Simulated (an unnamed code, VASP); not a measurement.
# Two plane-wave programs on TiSi2

Contents of INCAR:

```
ALGO = Normal ; EDIFF = 1E-6
EDIFFG = -0.01 ; ENCUT = 600
GGA = PS ; IBRION = 2
ISIF = 3 ; ISMEAR = -1
LASPH = T ; LCHARG = F
LDAU = T ; LDAUJ = 0 0
LDAUL = 2 -1 ; LDAUPRINT = 1
LDAUTYPE = 2 ; LDAUU = 6 0
LMAXMIX = 4 ; LREAL = F
LWAVE = F ; NELM = 150
NSW = 60 ; PREC = Accurate
SIGMA = 0.05
```

The input KPOINTS:

```
k-points
0
Gamma
  7 7 7
```

File POSCAR:

```
TiSi2
1.0
    0.0000000000      4.1175163063      4.2628978354
    2.3895119538      0.0000000000      4.2628978354
    2.3895119538      4.1175163063      0.0000000000
Ti Si
2 4
Direct
    0.7500000000      0.7500000000      0.7500000000
    0.5000000000      0.5000000000      0.5000000000
    0.4125656100      0.0874343900      0.4125656100
    0.0874343900      0.4125656100      0.0874343900
    0.1625656100      0.8374343900      0.1625656100
    0.8374343900      0.1625656100      0.8374343900
```

input.yaml

```yaml
crystal:
  lattice:
    - [0.0, 4.1175163063, 4.2628978354]
    - [2.3895119538, 0.0, 4.2628978354]
    - [2.3895119538, 4.1175163063, 0.0]
  atoms:
    - { symbol: Ti, position: [0.75, 0.75, 0.75] }
    - { symbol: Ti, position: [0.5, 0.5, 0.5] }
    - { symbol: Si, position: [0.41256561, 0.08743439, 0.41256561] }
    - { symbol: Si, position: [0.08743439, 0.41256561, 0.08743439] }
    - { symbol: Si, position: [0.16256561, 0.83743439, 0.16256561] }
    - { symbol: Si, position: [0.83743439, 0.16256561, 0.83743439] }
hamiltonian:
  xc: pbesol
  pseudopotentials: { kind: paw }
  hubbard: { sites: [{ species: Ti, l: d, u_eff: 6.0 }] }
kpoints:
  mp_grid: { grid: [7, 7, 7] }
scf:
  occupations: { method: fermi_dirac, width: 0.05 }
output:
  forces: true
  stress: true
  eigenvalues: true
  write_density: true
  write_potential: true
  elf: true
  volumetric_format: npy
relax:
  f_tol: 0.01
  max_steps: 40
  cell: { stress_tol: 0.05 }
```

Alike in both runs: task relaxation of cell and atoms; functional PBEsol; k mesh 7 × 7 × 7; occupations fermi-dirac, width 0.05 eV; no spin polarisation; Hubbard terms Ti d U = 6.0 eV.

|  | VASP | unnamed code |
| --- | --- | --- |
| version | VASP 6.6.1 | unnamed code |
| potentials or method | VASP PAW PBE potentials, release 64 (Ti_sv, Si) | unnamed-code PAW |
| plane-wave cutoff (eV) | 600 | 420 |
| valence electrons in the cell | 40 | 40 |

The unnamed code gave:

```
gap on the k mesh at the Fermi level, each at its own relaxed structure (eV)  : none
relaxed volume (Å³/atom)                                                      : 14.40
relaxed length of the cell vector where the two differ most in proportion (Å) : 4.901
```

Problem. What did VASP give for the same quantities?

Solution. gap on the k mesh at the Fermi level, each at its own relaxed structure (eV): none; relaxed volume (Å³/atom): 14.51; relaxed length of the cell vector where the two differ most in proportion (Å): 4.953.

VASP's potentials were made for PBE, not for PBEsol. The programs project onto different local orbitals, so the same U acts differently, and such runs can settle in different states. A gap of «none» marks a metal or a gap that the smearing closes.

Noted on the unnamed code's run: the plane-wave basis is chosen anew once the cell has moved, so the energies of steps on either side of that aren't comparable.

Run times:

|  | VASP | unnamed code |
| --- | --- | --- |
| wall time | not given | 51 s |
| run on | 1 core | 2 threads |
| processor | Intel Xeon 8259CL | Arm Neoverse V1 |
| launch command | `mpirun -np 1 vasp_std > vasp.out` | `dft run input.yaml --threads 2 --pin off --max-ram 5632MiB --backend cpu --events-out ev --progress --plain --runs-dir out` |

Each run was timed once on a host shared with other jobs, which can slow it. The unnamed code's time covers its whole relaxation, of 7 steps. The unnamed code was a development build.
